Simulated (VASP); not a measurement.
Set up this calculation in VASP 6.6.1, as the native input.

```
Task                   : single point
Functional             : PBE
Potentials or basis    : VASP PAW PBE potentials, release 64 (O, Sr_sv, Te)
Cutoff                 : 600 eV
k mesh                 : 4 × 4 × 2
Occupations            : gaussian, width 0.01 eV
Spin                   : no spin polarisation
Dipole correction      : no
Further INCAR settings : ALGO = Normal; EDIFF = 1e-06; NBANDS = 24
```

The structure of Sr2TeO lies in POSCAR:

```
Sr2TeO
1.0
    4.3563053256      0.0000000000      0.0000000000
    0.0000000000      4.3563053256      0.0000000000
    0.0000000000      0.0000000000      6.1723915144
O Sr Te
1 2 1
Direct
    0.0000000000      0.0000000000      0.0000000000
    0.0000000000      0.0000000000      0.5000000000
    0.5000000000      0.5000000000      0.0000000000
    0.5000000000      0.5000000000      0.5000000000
```

The input as run:

INCAR

```
SYSTEM = Sr2TeO
ALGO     = Normal         ! electronic algorithm
EDIFF    = 1E-6           ! SCF threshold, eV
ENCUT    = 600            ! plane-wave cutoff, eV
GGA      = PE             ! functional
GGA_COMPAT= .FALSE.      
ISIF     = 2              ! what is computed and relaxed
ISMEAR   = 0              ! smearing method
LASPH    = .TRUE.         ! aspherical terms in the spheres
LCHARG   = .FALSE.        ! write CHGCAR
LREAL    = .FALSE.        ! projectors in reciprocal space
LWAVE    = .FALSE.        ! write WAVECAR
NBANDS   = 24             ! bands
NELM     = 120            ! most SCF steps
PREC     = Accurate       ! precision mode
SIGMA    = 0.01           ! smearing width, eV
```

KPOINTS

```
k-points
0
G
  4 4 2
  0 0 0
```

Potentials or basis: VASP PAW PBE potentials, release 64 (O, Sr_sv, Te).

Command:

```console
$ cat potpaw_PBE.64/O/POTCAR potpaw_PBE.64/Sr_sv/POTCAR potpaw_PBE.64/Te/POTCAR > POTCAR
$ mpirun -np 1 vasp_std > vasp.out
```

It gave:

```
Pressure               : 0.8 GPa
Band gap on the k mesh : 1.45 eV
```

Caveat: the k points lie up to 0.51 Å⁻¹ apart; spin-orbit coupling is left out, which moves the levels of the heavy elements.

Run time: 59 s on 1 thread of Intel Xeon 8481C, with other jobs on the host, peak memory 0.26 GiB.
